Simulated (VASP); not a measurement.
Cu2O: single point with PBE

Cu2O:

```
Cu O
1.0
     4.25526    0.00000    0.00000
     0.00000    4.25526    0.00000
     0.00000    0.00000    4.37105
Cu O
4 2
Direct
  0.25000 0.25000 0.25000
  0.25000 0.75000 0.75000
  0.75000 0.75000 0.25000
  0.75000 0.25000 0.75000
  0.00000 0.00000 0.00000
  0.50000 0.50000 0.50000
```

This cell differs from its parent crystal: biaxial strain in the a-b plane: -1.0 %, then relaxed in part.

```json
{"Program": "VASP 6.6.1", "Task": "single point", "Functional": "PBE", "Potentials or basis": "VASP PAW PBE potentials, release 64 (Cu, O)", "Cutoff": "600 eV", "k mesh": "8 × 8 × 8", "Occupations": "gaussian, width 0.02 eV", "Spin": "no spin polarisation", "Dipole correction": "no", "Further INCAR settings": "ALGO = Normal; EDIFF = 1e-06; NBANDS = 37"}
```

```json
{
 "Pressure": "1.0 GPa",
 "Band gap on the k mesh": "0.46 eV"
}
```

Stress tensor (GPa, compression positive):
```
1.14 0.00 0.00
0.00 1.14 0.00
0.00 0.00 0.68
```

Levels at points of the mesh, in eV from the valence-band top:
| k point | band 26 | band 27 | band 28 | band 29 | band 30 | band 31 |
| --- | --- | --- | --- | --- | --- | --- |
| (0.00, 0.00, 0.00) | -0.07 | 0.00 | 0.00 | 0.46 | 1.20 | 1.43 |
| (0.50, 0.00, 0.00) | -1.18 | -0.41 | -0.41 | 2.20 | 2.20 | 4.23 |
| (0.50, 0.50, 0.00) | -1.19 | -0.64 | -0.64 | 1.88 | 1.88 | 3.82 |
| (0.00, 0.00, 0.50) | -1.18 | -0.38 | -0.38 | 2.17 | 2.17 | 4.24 |
| (0.50, 0.00, 0.50) | -1.19 | -0.66 | -0.66 | 1.90 | 1.90 | 3.78 |
| (0.50, 0.50, 0.50) | -0.58 | -0.58 | -0.56 | 2.37 | 2.53 | 2.53 |

It took 4.4 min on 1 thread of Oxide Virtual Turin-like Processor (shared host), peak memory 0.3 GiB.

Caveat: the cell differs from its parent crystal (biaxial strain in the a-b plane: -1.0 %, then relaxed in part); semilocal functionals underestimate gaps, and a narrow one can read as zero. A k mesh can miss the band edges.
